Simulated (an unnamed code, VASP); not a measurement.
**GaP: VASP beside the unnamed code**

Contents of INCAR:

```
SYSTEM = GaP
PREC     = Accurate       ! precision mode
ENCUT    = 400            ! plane-wave cutoff, eV
EDIFF    = 1E-6           ! SCF threshold, eV
ISMEAR   = 0              ! smearing method
SIGMA    = 0.05           ! smearing width, eV
LREAL    = .FALSE.        ! projectors in reciprocal space
LASPH    = .TRUE.         ! aspherical terms in the spheres
NELM     = 120            ! most SCF steps
ALGO     = Normal         ! electronic algorithm
ISIF     = 2              ! what is computed and relaxed
LWAVE    = .FALSE.        ! write WAVECAR
LCHARG   = .TRUE.         ! write CHGCAR
LDIPOL   = .TRUE.       
IDIPOL   = 3            
DIPOL    = 0.5 0.5 0.374
GGA      = PE             ! functional
IVDW     = 12             ! dispersion correction
LELF     = .TRUE.         ! ELF
LVHAR    = .TRUE.       
LVACPOTAV= .TRUE.       
NBANDS   = 26             ! bands
GGA_COMPAT= .FALSE.      
NELMDL   = -8
```

KPOINTS

```
Automatic mesh
0
G
  9 9 1
  0 0 0
```

POSCAR

```
GaP
1.0
    3.8810980839      0.0000000000      0.0000000000
   -1.9405490420      3.3611295353      0.0000000000
    0.0000000000      0.0000000000     18.2908070583
Ga P
2 2
Direct
    0.3333333333      0.6666666667      0.2676428390
    0.0000000000      1.0000000000      0.5013888687
    0.6666666667      0.3333333333      0.2460252293
    0.3333333333      0.6666666667      0.4797712589
```

Input for the unnamed code:

```yaml
crystal:
  lattice:
    - [3.8810980839, 0.0, 0.0]
    - [-1.940549042, 3.3611295353, 0.0]
    - [0.0, 0.0, 18.2908070583]
  atoms:
    - { symbol: Ga, position: [0.3333333333, 0.6666666667, 0.267642839] }
    - { symbol: P, position: [0.6666666667, 0.3333333333, 0.2460252293] }
    - { symbol: Ga, position: [0.0, 1.0, 0.5013888687] }
    - { symbol: P, position: [0.3333333333, 0.6666666667, 0.4797712589] }
basis:
  ecutwfc: 420
kpoints:
  mp_grid: { grid: [9, 9, 1] }
hamiltonian:
  xc: pbe
  dispersion: d3bj
scf:
  occupations: { method: gaussian, width: 0.05 }
output:
  forces: true
  eigenvalues: true
efield:
  axis: 3
  dipole_correction: true
  ramp_width: 0.04
```

Alike in both runs: task single point; functional PBE; dispersion D3(BJ); k mesh 9 × 9 × 1; occupations gaussian, width 0.05 eV; no spin polarisation.

|  | VASP | unnamed code |
| --- | --- | --- |
| version | VASP 6.6.1 | unnamed code |
| potentials or method | VASP PAW PBE potentials, release 64 (Ga_d, P), cutoff 400 eV | scalar-relativistic, plane waves, PAW |
| valence electrons in the cell | 36 | 36 |

```tsv
	VASP	unnamed code	unnamed code less VASP
gap on the k mesh at the Fermi level (eV)	0.80	0.78	-0.014
least direct gap on the mesh (eV)	1.18	1.17	-0.008
rms of the force components (eV/Å)	0.061	0.059	-0.0011
```

Time and hardware:

- unnamed code: 2.8 s of wall time on 4 threads of an Arm Neoverse V1, started by `dft run input.yaml --threads 4 --pin off --max-ram 12288MiB --backend cpu --events-out ev --progress --plain --runs-dir out`.

Each run was timed once on a shared host, so it is rough. A time includes anything else that the run computed. The unnamed code was a development build. These times show the scale of the cost.
